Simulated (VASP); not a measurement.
# CaHO (P4/nmm) in VASP: single point with PBE

Aim: the single point of CaHO with PBE.

All numbers are computed with VASP 6.6.1; they aren't measurements. Logs are shortened: lines on timing, memory, paths and dates and some standing lists are left out, and cuts for length are marked.

**1. The cell of the first run**

It takes space group P4/nmm (No. 129, tetragonal). The conventional cell has a = 4.185 Å, b = 4.185 Å, c = 5.115 Å, α = 90.00°, β = 90.00°, γ = 90.00°. O (site symmetry 4mm) has 1 H at 1.09 Å within 1.5 Å. H (site symmetry 4mm) has 1 O at 1.09 Å within 1.5 Å. Within 3.1 Å of Ca (site symmetry -4m2) lie 4 O at 2.32 Å and 4 H at 2.95 Å and 4 Ca at 2.96 Å.

**2. Single point, PBE**

Contents of INCAR:

```
  ALGO = Normal
  EDIFF = 1E-6
  ENCUT = 600
  GGA = PE
  GGA_COMPAT = F
  ISIF = 2
  ISMEAR = -1
  LASPH = T
  LCHARG = T
  LELF = T
  LREAL = F
  LVHAR = T
  LWAVE = F
  NBANDS = 26
  NELM = 120
  PREC = Accurate
  SIGMA = 0.1
```

Contents of KPOINTS:

```
k-points
0
Gamma
  8 8 7
```

Contents of POSCAR:

```
CaHO
1.0
    4.1849890000      0.0000000000      0.0000000000
    0.0000000000      4.1849890000      0.0000000000
    0.0000000000      0.0000000000      5.1149870000
O H Ca
2 2 2
Direct
    0.0000000000      0.5000000000      0.1941000000
    0.5000000000      0.0000000000      0.8059000000
    0.0000000000      0.5000000000      0.4072000000
    0.5000000000      0.0000000000      0.5928000000
    0.0000000000      0.0000000000      0.0000000000
    0.5000000000      0.5000000000      0.0000000000
```

Potentials or basis: VASP PAW PBE potentials, release 64 (O, H, Ca_sv).

Launch:

```
$ cat potpaw_PBE.64/O/POTCAR potpaw_PBE.64/H/POTCAR potpaw_PBE.64/Ca_sv/POTCAR > POTCAR
$ mpirun -np 1 vasp_std > vasp.out
```

OUTCAR:

```text
EDIFF = 1E-6
   ENCUT = 600
   GGA = PE
   ISIF = 2
   ISMEAR = -1
   LASPH = T
   LREAL = F
   NELM = 120
   PREC = Accurate

 ion  position               nearest neighbor table
   1  0.000  0.500  0.194-   3 1.09   5 2.32   6 2.32   5 2.32   6 2.32
   2  0.500  0.000  0.806-   4 1.09   5 2.32   6 2.32   6 2.32   5 2.32
   3  0.000  0.500  0.407-   1 1.09
   4  0.500  0.000  0.593-   2 1.09
   5  0.000  0.000  0.000-   1 2.32   2 2.32   1 2.32   2 2.32   6 2.96   6 2.96   6 2.96   6 2.96

   6  0.500  0.500  0.000-   1 2.32   2 2.32   2 2.32   1 2.32   5 2.96   5 2.96   5 2.96   5 2.96

  LATTYP: Found a simple tetragonal cell.
 ALAT       =     4.1849890000
 C/A-ratio  =     1.2222223284

  Lattice vectors:

 A1 = (   4.1849890000,   0.0000000000,   0.0000000000)
 A2 = (   0.0000000000,   4.1849890000,   0.0000000000)
 A3 = (   0.0000000000,   0.0000000000,   5.1149870000)

Analysis of symmetry for initial positions (statically):
=====================================================================
 Subroutine PRICEL returns:
 Original cell was already a primitive cell.

 Routine SETGRP: Setting up the symmetry group for a
 simple tetragonal supercell.

 Subroutine GETGRP returns: Found 16 space group operations
 (whereof  8 operations were pure point group operations)
 out of a pool of 16 trial point group operations.

The static configuration has the point symmetry D_2d.
 The point group associated with its full space group is D_4h.

Analysis of symmetry for dynamics (positions and initial velocities):
=====================================================================
 Subroutine PRICEL returns:
 Original cell was already a primitive cell.

 Routine SETGRP: Setting up the symmetry group for a
 simple tetragonal supercell.

 Subroutine GETGRP returns: Found 16 space group operations
 (whereof  8 operations were pure point group operations)
 out of a pool of 16 trial point group operations.

The dynamic configuration has the point symmetry D_2d.
 The point group associated with its full space group is D_4h.

 Subroutine INISYM returns: Found 16 space group operations
 (whereof  8 operations are pure point group operations),
 and found     1 'primitive' translations

----------------------------------------------------------------------------------------

                                     Primitive cell

  volume of cell :      89.5846

  direct lattice vectors                    reciprocal lattice vectors
     4.184989000  0.000000000  0.000000000     0.238949254  0.000000000  0.000000000
     0.000000000  4.184989000  0.000000000     0.000000000  0.238949254  0.000000000
     0.000000000  0.000000000  5.114987000     0.000000000  0.000000000  0.195503918

  length of vectors
     4.184989000  4.184989000  5.114987000     0.238949254  0.238949254  0.195503918

  position of ions in fractional coordinates (direct lattice)
     0.000000000  0.500000000  0.194100000
     0.500000000  0.000000000  0.805900000
     0.000000000  0.500000000  0.407200000
     0.500000000  0.000000000  0.592800000
     0.000000000  0.000000000  0.000000000
     0.500000000  0.500000000  0.000000000

  ion indices of the primitive-cell ions
   primitive index   ion index
                 1           1
                 2           2
                 3           3
                 4           4
                 5           5
                 6           6

----------------------------------------------------------------------------------------

 KPOINTS: k-points

Automatic generation of k-mesh.
 Grid dimensions read from file:
 generate k-points for:    8    8    7

 Generating k-lattice:

  Cartesian coordinates                     Fractional coordinates (reciprocal lattice)
     0.029868657  0.000000000  0.000000000     0.125000000  0.000000000  0.000000000
     0.000000000  0.029868657  0.000000000     0.000000000  0.125000000  0.000000000
     0.000000000  0.000000000  0.027929131     0.000000000  0.000000000  0.142857143

  Length of vectors
     0.029868657  0.029868657  0.027929131

  Shift w.r.t. Gamma in fractional coordinates (k-lattice)
     0.000000000  0.000000000  0.000000000

 Subroutine IBZKPT returns following result:
 ===========================================

 Found     60 irreducible k-points:

 Following reciprocal coordinates:
            Coordinates               Weight
  0.000000  0.000000  0.000000      1.000000
  0.125000  0.000000  0.000000      4.000000
  0.250000  0.000000  0.000000      4.000000
  0.375000  0.000000  0.000000      4.000000
  0.500000  0.000000  0.000000      2.000000
  0.125000  0.125000  0.000000      4.000000
[... 16 lines left out ...]
  0.375000  0.125000  0.142857     16.000000
  0.500000  0.125000  0.142857      8.000000
 [... further k-points ...]
   k-points           NKPTS =     60   k-points in BZ     NKDIM =     60   number of bands    NBANDS=     26
   number of dos      NEDOS =    301   number of ions     NIONS =      6
   total plane-waves  NPLWV =  54432
   dimension x,y,z NGX =    36 NGY =   36 NGZ =   42
   dimension x,y,z NGXF=    72 NGYF=   72 NGZF=   84
   ions per type =               2   2   2
   NGX,Y,Z   is equivalent  to a cutoff of  14.30, 14.30, 13.65 a.u.
   NGXF,Y,Z  is equivalent  to a cutoff of  28.60, 28.60, 27.30 a.u.
 SYSTEM =  unknown system
   PREC   = accura    normal or accurate (medium, high low for compatibility)
   ISTART =      0    job   : 0-new  1-cont  2-samecut
   ICHARG =      2    charge: 1-file 2-atom 10-const
   ISPIN  =      1    spin polarized calculation?
   LNONCOLLINEAR =      F non collinear calculations
   LSORBIT =      F    spin-orbit coupling
   LASPH  =      T    aspherical Exc in radial PAW
   ENCUT  =  600.0 eV  44.10 Ry    6.64 a.u.   8.36  8.36 10.22*2*pi/ulx,y,z
   NELM   =    120;   NELMIN=  2; NELMDL= -5     # of ELM steps
   EDIFF  = 0.1E-05   stopping-criterion for ELM
   LREAL  =      F    real-space projection
[... 7 lines left out ...]
   TEBEG  =    0.0;   TEEND  =   0.0 temperature during run
   PSTRESS=    0.0 pullay stress
   NELECT =      34.0000    total number of electrons
   NUPDOWN=      -1.0000    fix difference up-down
   EMIN   =  10.00;   EMAX   =-10.00  energy-range for DOS
   EFERMI =   0.00;   METHOD = LEGACY
   ISMEAR =    -1;   SIGMA  =   0.10  broadening in eV -4-tet -1-fermi 0-gaus
   EFERMI_NEDOS =   21; number of points for ismear=-14 and -15
   IALGO  =     38    algorithm
   IMIX   =      4    mixing-type and parameters
     AMIX     =   0.40;   BMIX     =  1.00
     AMIX_MAG =   1.60;   BMIX_MAG =  1.00
  volume/ion in A,a.u.               =      14.93       100.76
  Fermi-wavevector in a.u.,A,eV,Ry     =   1.185287  2.239867 19.114887  1.404905
  Thomas-Fermi vector in A             =   2.321483
   LORBIT       =      0    0 simple, 1 ext, 2 COOP (PROOUT), +10 PAW based schemes
   GGA     = PE    functional components
   LHFCALC =     F    Hartree Fock is set to
   AEXX    =    0.0000 exact exchange contribution
   IVDW    =     0    specifies the selected vdW correction
   LEPSILON=     F    determine dielectric tensor
   LRPA    =     F    only Hartree local field effects (RPA)
 non-spin polarized calculation
  energy-cutoff  :      600.00
  volume of cell :       89.58
 maximum number of plane-waves:      3024
 NGX is ok and might be reduce to    36

 number of electron      34.0000008 magnetization

 Free energy of the ion-electron system (eV)
  ---------------------------------------------------
  ext. energy  EPLUGINS =         0.00000000
  ---------------------------------------------------
  free energy    TOTEN  =       -27.63731812 eV

  energy without entropy =      -27.52856939  energy(sigma->0) =      -27.58294376

 E-fermi :   3.4577     XC(G=0):  -8.7179

 val. band max:        3.4523452097   @ k =   0.5000   0.5000   0.2857
 cond. band min:       3.4749110738   @ k =   0.2500   0.0000   0.0000
 fundamental gap:      0.0225658641
 Fermi energy:         3.4577181655

 k-point     1 :       0.0000    0.0000    0.0000
  band No.  band energies     occupation
      1     -38.5247      2.00000
      2     -38.2487      2.00000
      3     -19.9731      2.00000
      4     -19.9731      2.00000
      5     -19.8653      2.00000
      6     -19.2444      2.00000
[... 18 lines left out ...]
     25       7.9795      0.00000
     26       8.8270      0.00000

 k-point     2 :       0.1250    0.0000    0.0000
  band No.  band energies     occupation
      1     -38.5139      2.00000
      2     -38.2588      2.00000
      3     -20.0593      2.00000
      4     -19.9432      2.00000
      5     -19.7628      2.00000
      6     -19.2760      2.00000
[... 18 lines left out ...]
     25       7.9888      0.00000
     26       8.8867      0.00000

 k-point     3 :       0.2500    0.0000    0.0000
  band No.  band energies     occupation
      1     -38.4831      2.00000
      2     -38.2878      2.00000
      3     -20.1353      2.00000
      4     -19.8571      2.00000
      5     -19.6276      2.00000
      6     -19.5435      2.00000
[... 18 lines left out ...]
     25       7.9494      0.00000
     26       8.9579      0.00000

 k-point     4 :       0.3750    0.0000    0.0000
  band No.  band energies     occupation
      1     -38.4374      2.00000
      2     -38.3316      2.00000
      3     -20.1323      2.00000
      4     -19.8215      2.00000
      5     -19.7262      2.00000
      6     -19.5072      2.00000
[... 18 lines left out ...]
     25       7.9315      0.00000
     26       8.3450      0.00000

 k-point     5 :       0.5000    0.0000    0.0000
  band No.  band energies     occupation
      1     -38.3841      2.00000
      2     -38.3841      2.00000
      3     -20.0276      2.00000
      4     -20.0276      2.00000
      5     -19.5685      2.00000
      6     -19.5685      2.00000
[... 18 lines left out ...]
     25       7.9721      0.00000
     26       7.9723      0.00000

 k-point     6 :       0.1250    0.1250    0.0000
  band No.  band energies     occupation
      1     -38.5038      2.00000
      2     -38.2681      2.00000
      3     -20.1602      2.00000
      4     -19.8409      2.00000
      5     -19.7203      2.00000
      6     -19.4462      2.00000
[... 427 lines left out ...]
 k-point    21 :       0.1250    0.1250    0.1429
  band No.  band energies     occupation
      1     -38.5037      2.00000
      2     -38.2680      2.00000
      3     -20.1608      2.00000
      4     -19.8408      2.00000
      5     -19.7227      2.00000
      6     -19.4455      2.00000
[... 18 lines left out ...]
     25       7.8846      0.00000
     26       8.2614      0.00000

 k-point    22 :       0.2500    0.1250    0.1429
  band No.  band energies     occupation
      1     -38.4751      2.00000
      2     -38.2946      2.00000
      3     -20.2573      2.00000
      4     -19.7304      2.00000
      5     -19.7201      2.00000
      6     -19.6094      2.00000
[... 18 lines left out ...]
     25       7.7421      0.00000
     26       8.6141      0.00000

 k-point    23 :       0.3750    0.1250    0.1429
  band No.  band energies     occupation
      1     -38.4326      2.00000
      2     -38.3349      2.00000
      3     -20.2739      2.00000
      4     -19.9973      2.00000
      5     -19.5919      2.00000
      6     -19.4828      2.00000
[... 18 lines left out ...]
     25       7.8648      0.00000
     26       8.0180      0.00000

 k-point    24 :       0.5000    0.1250    0.1429
  band No.  band energies     occupation
      1     -38.3833      2.00000
      2     -38.3833      2.00000
      3     -20.1873      2.00000
      4     -20.1873      2.00000
      5     -19.4592      2.00000
      6     -19.4592      2.00000
[... 18 lines left out ...]
     25       7.9131      0.00000
     26       7.9131      0.00000

 [... further k-points ...]

------------------------ aborting loop because EDIFF is reached ----------------------------------------

  FORCE on cell =-STRESS in cart. coord.  units (eV):
  Direction    XX          YY          ZZ          XY          YZ          ZX
  --------------------------------------------------------------------------------------
  -------------------------------------------------------------------------------------
  Total        7.6272716      7.6272716     -6.4297015      0.0000000      0.0000000      0.0000000
  in kB      136.4101293    136.4101293   -114.9921565      0.0000000      0.0000000      0.0000000
  external PRESSURE =      52.6093674 kB  Pullay stress =       0.0000000 kB

 VOLUME and BASIS-vectors are now :
 -----------------------------------------------------------------------------
  energy-cutoff  :      600.00
  volume of cell :       89.58
      direct lattice vectors                 reciprocal lattice vectors
     4.184989000  0.000000000  0.000000000     0.238949254  0.000000000  0.000000000
     0.000000000  4.184989000  0.000000000     0.000000000  0.238949254  0.000000000
     0.000000000  0.000000000  5.114987000     0.000000000  0.000000000  0.195503918

 POSITION                                       TOTAL-FORCE (eV/Angst)
 -----------------------------------------------------------------------------------
      0.00000      2.09249      0.99282        -0.000000      0.000000      1.129456
      2.09249      0.00000      4.12217         0.000000     -0.000000     -1.129456
      0.00000      2.09249      2.08282         0.000000     -0.000000     -1.705640
      2.09249      0.00000      3.03216        -0.000000      0.000000      1.705640
      0.00000      0.00000      0.00000         0.000000     -0.000000     -0.000000
      2.09249      2.09249      0.00000         0.000000      0.000000     -0.000000
 -----------------------------------------------------------------------------------
    total drift:                                0.000000      0.000000     -0.000000

  FREE ENERGIE OF THE ION-ELECTRON SYSTEM (eV)
  ---------------------------------------------------
  free  energy   TOTEN  =       -27.6373181220 eV

  energy  without entropy=      -27.5285693894  energy(sigma->0) =      -27.58294376
```

Run time: 3.8 min. Hardware: 1 thread of Intel Xeon 8481C, shared host; peak memory 0.32 GiB.

What came out:

```
Free energy            : -27.6373 eV
Pressure               : 5.3 GPa
Largest force          : 1.706 eV/Å
Band gap on the k mesh : zero (bands 17 and 18 overlap by 0.95 eV)
```

Forces on the atoms (eV/Å):
```
O    0.000  0.000  1.129
O    0.000  0.000 -1.129
H    0.000  0.000 -1.706
H    0.000  0.000  1.706
Ca   0.000  0.000  0.000
Ca   0.000  0.000  0.000
```

Levels at points of the mesh, in eV from the Fermi level:
```csv
k point,band 15,band 16,band 17,band 18,band 19,band 20
"(0.00, 0.00, 0.00)",-5.33,-5.33,-2.00,0.24,0.32,2.51
"(0.50, 0.00, 0.00)",-5.53,-5.53,-0.41,-0.41,2.12,2.12
"(0.50, 0.50, 0.00)",-5.50,-5.50,-0.33,-0.33,1.33,1.33
```

Caveat: the stress differs along the axes, from -11 to 14 GPa; forces of over 1 eV/Å act on the atoms, so gaps and moduli don't describe the material at rest.

The gap in the log of VASP goes by the Fermi energy; the results here count the filled bands.